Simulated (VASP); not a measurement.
# Na in VASP: single point with PBE

Aim: the single point of Na with PBE.

Everything below comes from runs of VASP 6.6.1. Logs are shortened: lines on timing, memory, paths and dates and some standing lists are left out, and cuts for length are marked.

**1. The cell of the first run**

The cell holds a sublattice, 2 atoms: a = 5.291 Å, b = 5.291 Å, c = 5.291 Å, α = 60.00°, β = 60.00°, γ = 60.00°.

**2. Single point, PBE**

INCAR

```
PREC = Accurate
ENCUT = 400
EDIFF = 1E-6
ISMEAR = 0
SIGMA = 0.1
LREAL = F
LASPH = T
NELM = 120
ALGO = Normal
ISIF = 2
LWAVE = F
LCHARG = F
GGA = PE
NBANDS = 14
GGA_COMPAT = F
```

KPOINTS

```
Automatic mesh
0
Gamma
  8 8 8
```

POSCAR

```
Na
1.0
    0.0000000000      3.7410000000      3.7410000000
    3.7410000000      0.0000000000      3.7410000000
    3.7410000000      3.7410000000      0.0000000000
Na
2
Direct
    0.7500000000      0.7500000000      0.7500000000
    0.5000000000      0.5000000000      0.5000000000
```

Potentials or basis: VASP PAW PBE potentials, release 64 (Na_pv).

Run with:

```bash
cat potpaw_PBE.64/Na_pv/POTCAR > POTCAR
mpirun -np 1 vasp_std > vasp.out
```

OUTCAR:

```text
PREC = Accurate
   ENCUT = 400
   EDIFF = 1E-6
   ISMEAR = 0
   LREAL = F
   LASPH = T
   NELM = 120
   ISIF = 2
   GGA = PE

 ion  position               nearest neighbor table
   1  0.750  0.750  0.750-
   2  0.500  0.500  0.500-

  LATTYP: Found a face centered cubic cell.
 ALAT       =     7.4820000000

  Lattice vectors:

 A1 = (   0.0000000000,   3.7410000000,   3.7410000000)
 A2 = (   3.7410000000,   0.0000000000,   3.7410000000)
 A3 = (   3.7410000000,   3.7410000000,   0.0000000000)

Analysis of symmetry for initial positions (statically):
=====================================================================
 Subroutine PRICEL returns:
 Original cell was already a primitive cell.

 Routine SETGRP: Setting up the symmetry group for a
 face centered cubic supercell.

 Subroutine GETGRP returns: Found 48 space group operations
 (whereof 24 operations were pure point group operations)
 out of a pool of 48 trial point group operations.

The static configuration has the point symmetry T_d .
 The point group associated with its full space group is O_h .

Analysis of symmetry for dynamics (positions and initial velocities):
=====================================================================
 Subroutine PRICEL returns:
 Original cell was already a primitive cell.

 Routine SETGRP: Setting up the symmetry group for a
 face centered cubic supercell.

 Subroutine GETGRP returns: Found 48 space group operations
 (whereof 24 operations were pure point group operations)
 out of a pool of 48 trial point group operations.

The dynamic configuration has the point symmetry T_d .
 The point group associated with its full space group is O_h .

 Subroutine INISYM returns: Found 48 space group operations
 (whereof 24 operations are pure point group operations),
 and found     1 'primitive' translations

----------------------------------------------------------------------------------------

                                     Primitive cell

  volume of cell :     104.7112

  direct lattice vectors                    reciprocal lattice vectors
     0.000000000  3.741000000  3.741000000    -0.133654103  0.133654103  0.133654103
     3.741000000  0.000000000  3.741000000     0.133654103 -0.133654103  0.133654103
     3.741000000  3.741000000  0.000000000     0.133654103  0.133654103 -0.133654103

  length of vectors
     5.290572937  5.290572937  5.290572937     0.231495697  0.231495697  0.231495697

  position of ions in fractional coordinates (direct lattice)
     0.750000000  0.750000000  0.750000000
     0.500000000  0.500000000  0.500000000

  ion indices of the primitive-cell ions
   primitive index   ion index
                 1           1
                 2           2

----------------------------------------------------------------------------------------

 KPOINTS: Automatic mesh

Automatic generation of k-mesh.
 Grid dimensions read from file:
 generate k-points for:    8    8    8

 Generating k-lattice:

  Cartesian coordinates                     Fractional coordinates (reciprocal lattice)
    -0.016706763  0.016706763  0.016706763     0.125000000  0.000000000  0.000000000
     0.016706763 -0.016706763  0.016706763     0.000000000  0.125000000  0.000000000
     0.016706763  0.016706763 -0.016706763     0.000000000  0.000000000  0.125000000

  Length of vectors
     0.028936962  0.028936962  0.028936962

  Shift w.r.t. Gamma in fractional coordinates (k-lattice)
     0.000000000  0.000000000  0.000000000

 Subroutine IBZKPT returns following result:
 ===========================================

 Found     29 irreducible k-points:

 Following reciprocal coordinates:
            Coordinates               Weight
  0.000000  0.000000  0.000000      1.000000
  0.125000  0.000000  0.000000      8.000000
  0.250000  0.000000  0.000000      8.000000
  0.375000  0.000000  0.000000      8.000000
  0.500000  0.000000  0.000000      4.000000
  0.125000  0.125000  0.000000      6.000000
[... 16 lines left out ...]
  0.500000  0.250000  0.125000     48.000000
 -0.375000  0.250000  0.125000     24.000000
 [... further k-points ...]
   k-points           NKPTS =     29   k-points in BZ     NKDIM =     29   number of bands    NBANDS=     14
   number of dos      NEDOS =    301   number of ions     NIONS =      2
   total plane-waves  NPLWV =  46656
   dimension x,y,z NGX =    36 NGY =   36 NGZ =   36
   dimension x,y,z NGXF=    72 NGYF=   72 NGZF=   72
   ions per type =               2
   NGX,Y,Z   is equivalent  to a cutoff of  11.31, 11.31, 11.31 a.u.
   NGXF,Y,Z  is equivalent  to a cutoff of  22.62, 22.62, 22.62 a.u.
 SYSTEM =  unknown system
   PREC   = accura    normal or accurate (medium, high low for compatibility)
   ISTART =      0    job   : 0-new  1-cont  2-samecut
   ICHARG =      2    charge: 1-file 2-atom 10-const
   ISPIN  =      1    spin polarized calculation?
   LNONCOLLINEAR =      F non collinear calculations
   LSORBIT =      F    spin-orbit coupling
   LASPH  =      T    aspherical Exc in radial PAW
   ENCUT  =  400.0 eV  29.40 Ry    5.42 a.u.   8.63  8.63  8.63*2*pi/ulx,y,z
   NELM   =    120;   NELMIN=  2; NELMDL= -5     # of ELM steps
   EDIFF  = 0.1E-05   stopping-criterion for ELM
   LREAL  =      F    real-space projection
[... 7 lines left out ...]
   TEBEG  =    0.0;   TEEND  =   0.0 temperature during run
   PSTRESS=    0.0 pullay stress
   NELECT =      14.0000    total number of electrons
   NUPDOWN=      -1.0000    fix difference up-down
   EMIN   =  10.00;   EMAX   =-10.00  energy-range for DOS
   EFERMI =   0.00;   METHOD = LEGACY
   ISMEAR =     0;   SIGMA  =   0.10  broadening in eV -4-tet -1-fermi 0-gaus
   EFERMI_NEDOS =   21; number of points for ismear=-14 and -15
   IALGO  =     38    algorithm
   IMIX   =      4    mixing-type and parameters
     AMIX     =   0.40;   BMIX     =  1.00
     AMIX_MAG =   1.60;   BMIX_MAG =  1.00
  volume/ion in A,a.u.               =      52.36       353.31
  Fermi-wavevector in a.u.,A,eV,Ry     =   0.837118  1.581923  9.534498  0.700766
  Thomas-Fermi vector in A             =   1.950954
   LORBIT       =      0    0 simple, 1 ext, 2 COOP (PROOUT), +10 PAW based schemes
   GGA     = PE    functional components
   LHFCALC =     F    Hartree Fock is set to
   AEXX    =    0.0000 exact exchange contribution
   IVDW    =     0    specifies the selected vdW correction
   LEPSILON=     F    determine dielectric tensor
   LRPA    =     F    only Hartree local field effects (RPA)
 non-spin polarized calculation
 Gauss-broadening in eV      SIGMA  =   0.10
  energy-cutoff  :      400.00
  volume of cell :      104.71
 maximum number of plane-waves:      1924
 NGX is ok and might be reduce to    36
   NGX = 17   NGY = 17   NGZ = 17

 number of electron      14.0000005 magnetization

 Free energy of the ion-electron system (eV)
  ---------------------------------------------------
  ext. energy  EPLUGINS =         0.00000000
  ---------------------------------------------------
  free energy    TOTEN  =        -1.94986800 eV

  energy without entropy =       -1.94388734  energy(sigma->0) =       -1.94687767

 E-fermi :  -0.5414     XC(G=0):  -5.5873

 val. band max:       -0.5689865279   @ k =   0.5000   0.1250   0.0000
 cond. band min:      -0.5413261848   @ k =  -0.3750   0.2500   0.1250
 fundamental gap:      0.0276603430
 Fermi energy:        -0.5413924794

 k-point     1 :       0.0000    0.0000    0.0000
  band No.  band energies     occupation
      1     -25.9447      2.00000
      2     -25.9447      2.00000
      3     -25.9447      2.00000
      4     -25.9063      2.00000
      5     -25.9063      2.00000
      6     -25.9063      2.00000
      7      -3.1426      2.00000
      8       4.1717      0.00000
      9       4.1717      0.00000
     10       4.1717      0.00000
     11       4.4858      0.00000
     12       4.4858      0.00000
     13       4.4858      0.00000
     14       6.2327      0.00000

 k-point     2 :       0.1250    0.0000    0.0000
  band No.  band energies     occupation
      1     -25.9452      2.00000
      2     -25.9452      2.00000
      3     -25.9443      2.00000
      4     -25.9067      2.00000
      5     -25.9057      2.00000
      6     -25.9057      2.00000
      7      -3.0150      2.00000
      8       2.8554      0.00000
      9       3.8111      0.00000
     10       3.8111      0.00000
     11       4.8022      0.00000
     12       4.9913      0.00000
     13       4.9913      0.00000
     14       6.0112      0.00000

 k-point     3 :       0.2500    0.0000    0.0000
  band No.  band energies     occupation
      1     -25.9466      2.00000
      2     -25.9466      2.00000
      3     -25.9439      2.00000
      4     -25.9076      2.00000
      5     -25.9044      2.00000
      6     -25.9044      2.00000
      7      -2.6349      2.00000
      8       1.3569      0.00000
      9       3.5301      0.00000
     10       3.5301      0.00000
     11       4.6622      0.00000
     12       4.9053      0.00000
     13       4.9053      0.00000
     14       6.0954      0.00000
[... 324 lines left out ...]
 k-point    23 :       0.5000    0.2500    0.1250
  band No.  band energies     occupation
      1     -25.9515      2.00000
      2     -25.9494      2.00000
      3     -25.9372      2.00000
      4     -25.9143      2.00000
      5     -25.9017      2.00000
      6     -25.8999      2.00000
      7      -1.6798      2.00000
      8       0.3552      0.00000
      9       1.5977      0.00000
     10       2.3050      0.00000
     11       4.2479      0.00000
     12       4.8977      0.00000
     13       5.5366      0.00000
     14       6.7521      0.00000

 k-point    24 :      -0.3750    0.2500    0.1250
  band No.  band energies     occupation
      1     -25.9521      2.00000
      2     -25.9500      2.00000
      3     -25.9361      2.00000
      4     -25.9154      2.00000
      5     -25.9012      2.00000
      6     -25.8993      2.00000
      7      -1.0138      2.00000
      8      -0.5413      0.99925
      9       1.6650      0.00000
     10       2.0074      0.00000
     11       4.3115      0.00000
     12       4.6360      0.00000
     13       6.4829      0.00000
     14       7.0566      0.00000

 [... further k-points ...]
[... 5 lines left out ...]
  --------------------------------------------------------------------------------------
  -------------------------------------------------------------------------------------
  Total       -0.0099096     -0.0099096     -0.0099096     -0.0000000     -0.0000000      0.0000000
  in kB       -0.1516265     -0.1516265     -0.1516265     -0.0000000     -0.0000000      0.0000000
  external PRESSURE =      -0.1516265 kB  Pullay stress =       0.0000000 kB

 VOLUME and BASIS-vectors are now :
 -----------------------------------------------------------------------------
  energy-cutoff  :      400.00
  volume of cell :      104.71
      direct lattice vectors                 reciprocal lattice vectors
     0.000000000  3.741000000  3.741000000    -0.133654103  0.133654103  0.133654103
     3.741000000  0.000000000  3.741000000     0.133654103 -0.133654103  0.133654103
     3.741000000  3.741000000  0.000000000     0.133654103  0.133654103 -0.133654103

 POSITION                                       TOTAL-FORCE (eV/Angst)
 -----------------------------------------------------------------------------------
      5.61150      5.61150      5.61150        -0.000000     -0.000000     -0.000000
      3.74100      3.74100      3.74100         0.000000      0.000000      0.000000
 -----------------------------------------------------------------------------------
    total drift:                                0.000000      0.000000      0.000000

  FREE ENERGIE OF THE ION-ELECTRON SYSTEM (eV)
  ---------------------------------------------------
  free  energy   TOTEN  =        -1.9498680026 eV

  energy  without entropy=       -1.9438873401  energy(sigma->0) =       -1.94687767
```

Run time: 26 s. Hardware: 1 thread of AMD EPYC 7R13 (Zen 3), shared host; peak memory 0.16 GiB.

What came out:

* Free energy: -1.9499 eV
* Pressure: 0.0 GPa
* Band gap on the k mesh: zero (bands 7 and 8 overlap by 0.78 eV)

The gap in the log of VASP goes by the Fermi energy; the results here count the filled bands.